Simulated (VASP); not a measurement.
The system is CoSn2.

```
CELL_PARAMETERS angstrom
-3.18250 3.18250 2.72850
3.18250 -3.18250 2.72850
3.18250 3.18250 -2.72850
ATOMIC_POSITIONS crystal
Co 0.25000 0.25000 0.00000
Co 0.75000 0.75000 0.00000
Sn 0.65800 0.15800 0.81600
Sn 0.15800 0.34200 0.50000
Sn 0.34200 0.84200 0.18400
Sn 0.84200 0.65800 0.50000
```

| Quantity | Value |
| --- | --- |
| Program | VASP 6.6.1 |
| Task | relaxation of cell and atoms |
| Functional | PBEsol |
| Potentials or basis | VASP PAW PBE potentials, release 64 (Co, Sn_d) |
| Cutoff | 600 eV |
| k mesh | 8 × 8 × 8 |
| Occupations | gaussian, width 0.1 eV |
| Spin | no spin polarisation |

At the start: pressure -4.1 GPa; volume 18.42 Å³/atom.

**Question.** Where does the relaxation end?

**Answer.** Over 23 steps the energy falls by 30.7 meV/atom and the volume is 17.73 Å³/atom (-3.7 %); space group I4/mcm (No. 140, to 0.1 Å) before and after.

Step by step:
| step | energy change (eV) | largest force (eV/Å) | pressure (GPa) | volume (Å³) |
| --- | --- | --- | --- | --- |
| 1 | 0.0000 | 0.8770 | -4.11 | 110.54 |
| 2 | -0.1238 | 0.3547 | 3.89 | 103.15 |
| 3 | -0.1366 | 0.4870 | 1.86 | 104.80 |
| 4 | -0.1811 | 0.0910 | 0.50 | 106.10 |
| 5 | -0.1827 | 0.0211 | -0.13 | 106.55 |
| 6 | -0.1829 | 0.0053 | 0.00 | 106.46 |
| 7 | -0.1841 | 0.0030 | -0.08 | 106.49 |
| 8 | -0.1842 | 0.0035 | -0.08 | 106.50 |
| 9 | -0.1842 | 0.0065 | -0.06 | 106.49 |
| 10 | -0.1842 | 0.0036 | 0.12 | 106.49 |
| 11 | -0.1839 | 0.0044 | -0.28 | 106.71 |
| 12 | -0.1841 | 0.0069 | -0.20 | 106.56 |
| 13 | -0.1842 | 0.0069 | -0.09 | 106.52 |
| 14 | -0.1842 | 0.0072 | -0.06 | 106.51 |
| 15 | -0.1842 | 0.0066 | -0.07 | 106.50 |
| 16 | -0.1842 | 0.0057 | -0.07 | 106.50 |
| 17 | -0.1842 | 0.0061 | 0.06 | 106.50 |
| 18 | -0.1842 | 0.0049 | -0.12 | 106.50 |
| 19 | -0.1842 | 0.0053 | -0.02 | 106.50 |
| 20 | -0.1842 | 0.0052 | -0.07 | 106.50 |
| 21 | -0.1842 | 0.0052 | -0.06 | 106.50 |
| 22 | -0.1842 | 0.0050 | -0.07 | 106.50 |
| 23 | -0.1842 | 0.0008 | 0.02 | 106.40 |

Final structure:
```
Co Sn
1.0
    -3.13922    3.13922    2.69916
     3.13922   -3.13922    2.69916
     3.13922    3.13922   -2.69916
Co Sn
2 4
Cartesian
  0.0000 0.0000 1.3496
  0.0000 0.0000 4.0487
  1.0445 4.1838 0.0000
  2.0947 1.0445 0.0000
  2.0947 -1.0445 2.6992
  1.0445 2.0947 2.6992
```

Caveat: the PAW data sets were made with another functional, which shifts forces and pressure a little; the run has no spin polarisation.

Cost: the PBEsol cell relaxation behind this (6 atoms in its input) took 61 min (wall time) on one MPI rank of Intel Xeon Platinum 8259CL (Skylake/Cascade Lake). Launch command: `mpirun -np 1 vasp_std > vasp.out`. The host was shared, so the time is rough.
